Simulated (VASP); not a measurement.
# Pt (Fm-3m) in VASP: single point with PBE

Aim: the single point of Pt with PBE.

Everything below comes from runs of VASP 6.6.1. Logs are shortened: lines on timing, memory, paths and dates and some standing lists are left out, and cuts for length are marked.

## (1) The cell of the first run

The structure is cubic, space group Fm-3m (No. 225). Conventional cell: a = 3.970 Å, b = 3.970 Å, c = 3.970 Å, α = 90.00°, β = 90.00°, γ = 90.00°. Within 3.7 Å of Pt (site symmetry m-3m) lie 12 Pt at 2.81 Å.

## (2) Single point, PBE

Input file INCAR:

```
SYSTEM = Pt
PREC = Accurate
ENCUT = 500
EDIFF = 1E-6
ISMEAR = 0
SIGMA = 0.1
LREAL = .FALSE.
LASPH = .TRUE.
NELM = 120
ALGO = Normal
ISIF = 2
LWAVE = .FALSE.
LCHARG = .FALSE.
GGA = PE
NBANDS = 11
GGA_COMPAT = .FALSE.
```

Input file KPOINTS:

```
Automatic mesh
0
G
  18 18 18
  0 0 0
```

Input file POSCAR:

```
Pt
1.0
    0.0000000000      1.9849662002      1.9849662002
    1.9849662002      0.0000000000      1.9849662002
    1.9849662002      1.9849662002      0.0000000000
Pt
1
Direct
    0.0000000000      0.0000000000      0.0000000000
```

Potentials or basis: VASP PAW PBE potentials, release 64 (Pt).

Launch:

```
> cat potpaw_PBE.64/Pt/POTCAR > POTCAR
> mpirun -np 1 vasp_std > vasp.out
```

OUTCAR:

```text
SYSTEM = Pt
   PREC = Accurate
   ENCUT = 500
   EDIFF = 1E-6
   ISMEAR = 0
   LREAL = .FALSE.
   LASPH = .TRUE.
   NELM = 120
   ISIF = 2
   GGA = PE

 ion  position               nearest neighbor table
   1  0.000  0.000  0.000-

  LATTYP: Found a face centered cubic cell.
 ALAT       =     3.9699324004

  Lattice vectors:

 A1 = (   0.0000000000,   1.9849662002,   1.9849662002)
 A2 = (   1.9849662002,   0.0000000000,   1.9849662002)
 A3 = (   1.9849662002,   1.9849662002,   0.0000000000)

Analysis of symmetry for initial positions (statically):
=====================================================================
 Subroutine PRICEL returns:
 Original cell was already a primitive cell.

 Routine SETGRP: Setting up the symmetry group for a
 face centered cubic supercell.

 Subroutine GETGRP returns: Found 48 space group operations
 (whereof 48 operations were pure point group operations)
 out of a pool of 48 trial point group operations.

The static configuration has the point symmetry O_h .

Analysis of symmetry for dynamics (positions and initial velocities):
=====================================================================
 Subroutine PRICEL returns:
 Original cell was already a primitive cell.

 Routine SETGRP: Setting up the symmetry group for a
 face centered cubic supercell.

 Subroutine GETGRP returns: Found 48 space group operations
 (whereof 48 operations were pure point group operations)
 out of a pool of 48 trial point group operations.

The dynamic configuration has the point symmetry O_h .

 Subroutine INISYM returns: Found 48 space group operations
 (whereof 48 operations are pure point group operations),
 and found     1 'primitive' translations

----------------------------------------------------------------------------------------

                                     Primitive cell

  volume of cell :      15.6419

  direct lattice vectors                    reciprocal lattice vectors
     0.000000000  1.984966200  1.984966200    -0.251893458  0.251893458  0.251893458
     1.984966200  0.000000000  1.984966200     0.251893458 -0.251893458  0.251893458
     1.984966200  1.984966200  0.000000000     0.251893458  0.251893458 -0.251893458

  length of vectors
     2.807166121  2.807166121  2.807166121     0.436292267  0.436292267  0.436292267

  position of ions in fractional coordinates (direct lattice)
     0.000000000  0.000000000  0.000000000

  ion indices of the primitive-cell ions
   primitive index   ion index
                 1           1

----------------------------------------------------------------------------------------

 KPOINTS: Automatic mesh

Automatic generation of k-mesh.
 Grid dimensions read from file:
 generate k-points for:   18   18   18

 Generating k-lattice:

  Cartesian coordinates                     Fractional coordinates (reciprocal lattice)
    -0.013994081  0.013994081  0.013994081     0.055555556  0.000000000  0.000000000
     0.013994081 -0.013994081  0.013994081     0.000000000  0.055555556  0.000000000
     0.013994081  0.013994081 -0.013994081     0.000000000  0.000000000  0.055555556

  Length of vectors
     0.024238459  0.024238459  0.024238459

  Shift w.r.t. Gamma in fractional coordinates (k-lattice)
     0.000000000  0.000000000  0.000000000

 Subroutine IBZKPT returns following result:
 ===========================================

 Found    195 irreducible k-points:

 Following reciprocal coordinates:
            Coordinates               Weight
  0.000000  0.000000  0.000000      1.000000
  0.055556  0.000000  0.000000      8.000000
  0.111111  0.000000  0.000000      8.000000
  0.166667  0.000000  0.000000      8.000000
  0.222222  0.000000  0.000000      8.000000
  0.277778  0.000000  0.000000      8.000000
[... 16 lines left out ...]
 -0.277778  0.055556  0.000000     24.000000
 -0.222222  0.055556  0.000000     24.000000
 [... further k-points ...]
   k-points           NKPTS =    195   k-points in BZ     NKDIM =    195   number of bands    NBANDS=     11
   number of dos      NEDOS =    301   number of ions     NIONS =      1
   total plane-waves  NPLWV =   8000
   dimension x,y,z NGX =    20 NGY =   20 NGZ =   20
   dimension x,y,z NGXF=    40 NGYF=   40 NGZF=   40
   ions per type =               1
   NGX,Y,Z   is equivalent  to a cutoff of  11.84, 11.84, 11.84 a.u.
   NGXF,Y,Z  is equivalent  to a cutoff of  23.69, 23.69, 23.69 a.u.
 SYSTEM =  Pt
   PREC   = accura    normal or accurate (medium, high low for compatibility)
   ISTART =      0    job   : 0-new  1-cont  2-samecut
   ICHARG =      2    charge: 1-file 2-atom 10-const
   ISPIN  =      1    spin polarized calculation?
   LNONCOLLINEAR =      F non collinear calculations
   LSORBIT =      F    spin-orbit coupling
   LASPH  =      T    aspherical Exc in radial PAW
   ENCUT  =  500.0 eV  36.75 Ry    6.06 a.u.   5.12  5.12  5.12*2*pi/ulx,y,z
   NELM   =    120;   NELMIN=  2; NELMDL= -5     # of ELM steps
   EDIFF  = 0.1E-05   stopping-criterion for ELM
   LREAL  =      F    real-space projection
   EDIFFG = 0.1E-04   stopping-criterion for IOM
   NSW    =      0    number of steps for IOM
   IBRION =     -1    ionic relax: 0-MD 1-quasi-New 2-CG
   NFREE  =      0    steps in history (QN), initial steepest desc. (CG)
   ISIF   =      2    stress and relaxation
   ISYM   =      2    0-nonsym 1-usesym 2-fastsym
   POTIM  = 0.5000    time-step for ionic-motion
   TEBEG  =    0.0;   TEEND  =   0.0 temperature during run
   PSTRESS=    0.0 pullay stress
   NELECT =      10.0000    total number of electrons
   NUPDOWN=      -1.0000    fix difference up-down
   EMIN   =  10.00;   EMAX   =-10.00  energy-range for DOS
   EFERMI =   0.00;   METHOD = LEGACY
   ISMEAR =     0;   SIGMA  =   0.10  broadening in eV -4-tet -1-fermi 0-gaus
   EFERMI_NEDOS =   21; number of points for ismear=-14 and -15
   IALGO  =     38    algorithm
   IMIX   =      4    mixing-type and parameters
     AMIX     =   0.40;   BMIX     =  1.00
     AMIX_MAG =   1.60;   BMIX_MAG =  1.00
  volume/ion in A,a.u.               =      15.64       105.56
  Fermi-wavevector in a.u.,A,eV,Ry     =   1.410301  2.665082 27.061281  1.988948
  Thomas-Fermi vector in A             =   2.532269
   LORBIT       =      0    0 simple, 1 ext, 2 COOP (PROOUT), +10 PAW based schemes
   GGA     = PE    functional components
   LHFCALC =     F    Hartree Fock is set to
   AEXX    =    0.0000 exact exchange contribution
   IVDW    =     0    specifies the selected vdW correction
   LEPSILON=     F    determine dielectric tensor
   LRPA    =     F    only Hartree local field effects (RPA)
 non-spin polarized calculation
 Gauss-broadening in eV      SIGMA  =   0.10
  energy-cutoff  :      500.00
  volume of cell :       15.64
 maximum number of plane-waves:       411
   NGX = 11   NGY = 11   NGZ = 11

 number of electron      10.0000002 magnetization

 Free energy of the ion-electron system (eV)
  ---------------------------------------------------
  ext. energy  EPLUGINS =         0.00000000
  ---------------------------------------------------
  free energy    TOTEN  =        -6.09996676 eV

  energy without entropy =       -6.08869408  energy(sigma->0) =       -6.09433042

 E-fermi :  10.5760     XC(G=0): -13.2723

 val. band max:       10.5756585834   @ k =  -0.3333   0.3889   0.1111
 cond. band min:      10.5866035044   @ k =   0.4444   0.1111   0.0000
 fundamental gap:      0.0109449210
 Fermi energy:        10.5759907218

 k-point     1 :       0.0000    0.0000    0.0000
  band No.  band energies     occupation
      1       0.7646      2.00000
      2       7.0053      2.00000
      3       7.0053      2.00000
      4       7.0053      2.00000
      5       9.0335      2.00000
      6       9.0335      2.00000
      7      25.3115      0.00000
      8      30.0716      0.00000
      9      30.0716      0.00000
     10      30.0716      0.00000
     11      35.2842      0.00000

 k-point     2 :       0.0556    0.0000    0.0000
  band No.  band energies     occupation
      1       0.8847      2.00000
      2       6.9530      2.00000
      3       7.0526      2.00000
      4       7.0526      2.00000
      5       9.0075      2.00000
      6       9.0075      2.00000
      7      25.4940      0.00000
      8      29.4054      0.00000
      9      30.2514      0.00000
     10      30.2514      0.00000
     11      35.9989      0.00000

 k-point     3 :       0.1111    0.0000    0.0000
  band No.  band energies     occupation
      1       1.2347      2.00000
      2       6.8186      2.00000
      3       7.1763      2.00000
      4       7.1763      2.00000
      5       8.9523      2.00000
      6       8.9523      2.00000
      7      25.9870      0.00000
      8      28.0046      0.00000
      9      30.7731      0.00000
     10      30.7731      0.00000
     11      36.6272      0.00000

 k-point     4 :       0.1667    0.0000    0.0000
  band No.  band energies     occupation
      1       1.7780      2.00000
      2       6.6679      2.00000
      3       7.3155      2.00000
      4       7.3155      2.00000
      5       8.9391      2.00000
      6       8.9391      2.00000
      7      26.3169      0.00000
      8      26.6731      0.00000
      9      31.5773      0.00000
     10      31.5773      0.00000
     11      35.0389      0.00000

 k-point     5 :       0.2222    0.0000    0.0000
  band No.  band energies     occupation
      1       2.4322      2.00000
      2       6.6152      2.00000
      3       7.3760      2.00000
      4       7.3760      2.00000
      5       9.0702      2.00000
      6       9.0702      2.00000
      7      24.6088      0.00000
      8      26.9683      0.00000
      9      32.4998      0.00000
     10      32.4998      0.00000
     11      33.8747      0.00000
[... 211 lines left out ...]
 k-point    21 :      -0.3889    0.0556    0.0000
  band No.  band energies     occupation
      1       3.7077      2.00000
      2       6.9777      2.00000
      3       7.0933      2.00000
      4       8.5846      2.00000
      5      10.1356      2.00000
      6      10.8814      0.00002
      7      17.9937      0.00000
      8      25.3771      0.00000
      9      29.1630      0.00000
     10      30.4338      0.00000
     11      36.6360      0.00000

 k-point    22 :      -0.3333    0.0556    0.0000
  band No.  band energies     occupation
      1       3.6103      2.00000
      2       7.1007      2.00000
      3       7.2073      2.00000
      4       7.6194      2.00000
      5       9.6892      2.00000
      6      10.3898      1.99154
      7      19.9809      0.00000
      8      25.8989      0.00000
      9      29.8571      0.00000
     10      31.8032      0.00000
     11      35.0446      0.00000

 k-point    23 :      -0.2778    0.0556    0.0000
  band No.  band energies     occupation
      1       3.3072      2.00000
      2       6.8510      2.00000
      3       7.2758      2.00000
      4       7.3444      2.00000
      5       9.2253      2.00000
      6       9.9126      2.00000
      7      22.0698      0.00000
      8      26.5599      0.00000
      9      30.7245      0.00000
     10      33.5146      0.00000
     11      33.5254      0.00000

 k-point    24 :      -0.2222    0.0556    0.0000
  band No.  band energies     occupation
      1       2.7517      2.00000
      2       6.5447      2.00000
      3       7.3779      2.00000
      4       7.4414      2.00000
      5       8.8583      2.00000
      6       9.4968      2.00000
      7      24.0556      0.00000
      8      27.0444      0.00000
      9      31.2591      0.00000
     10      32.7731      0.00000
     11      33.9765      0.00000

 [... further k-points ...]

------------------------ aborting loop because EDIFF is reached ----------------------------------------

  FORCE on cell =-STRESS in cart. coord.  units (eV):
  Direction    XX          YY          ZZ          XY          YZ          ZX
  --------------------------------------------------------------------------------------
  -------------------------------------------------------------------------------------
  Total       -0.0429579     -0.0429579     -0.0429579      0.0000000      0.0000000     -0.0000000
  in kB       -4.4001200     -4.4001200     -4.4001200      0.0000000      0.0000000     -0.0000000
  external PRESSURE =      -4.4001200 kB  Pullay stress =       0.0000000 kB

 VOLUME and BASIS-vectors are now :
 -----------------------------------------------------------------------------
  energy-cutoff  :      500.00
  volume of cell :       15.64
      direct lattice vectors                 reciprocal lattice vectors
     0.000000000  1.984966200  1.984966200    -0.251893458  0.251893458  0.251893458
     1.984966200  0.000000000  1.984966200     0.251893458 -0.251893458  0.251893458
     1.984966200  1.984966200  0.000000000     0.251893458  0.251893458 -0.251893458

 POSITION                                       TOTAL-FORCE (eV/Angst)
 -----------------------------------------------------------------------------------
      0.00000      0.00000      0.00000        -0.000000     -0.000000     -0.000000
 -----------------------------------------------------------------------------------
    total drift:                                0.000000     -0.000000     -0.000000

  FREE ENERGIE OF THE ION-ELECTRON SYSTEM (eV)
  ---------------------------------------------------
  free  energy   TOTEN  =        -6.0999667592 eV

  energy  without entropy=       -6.0886940820  energy(sigma->0) =       -6.09433042
```

It took 19 s on 1 thread of Intel Xeon 8481C, shared host; peak memory 0.15 GiB.

Results:

- Free energy: -6.1000 eV
- Pressure: -0.4 GPa
- Band gap on the k mesh: zero (bands 5 and 6 overlap by 2.09 eV)

Caveat: spin-orbit coupling is left out, which moves the levels of the heavy elements.
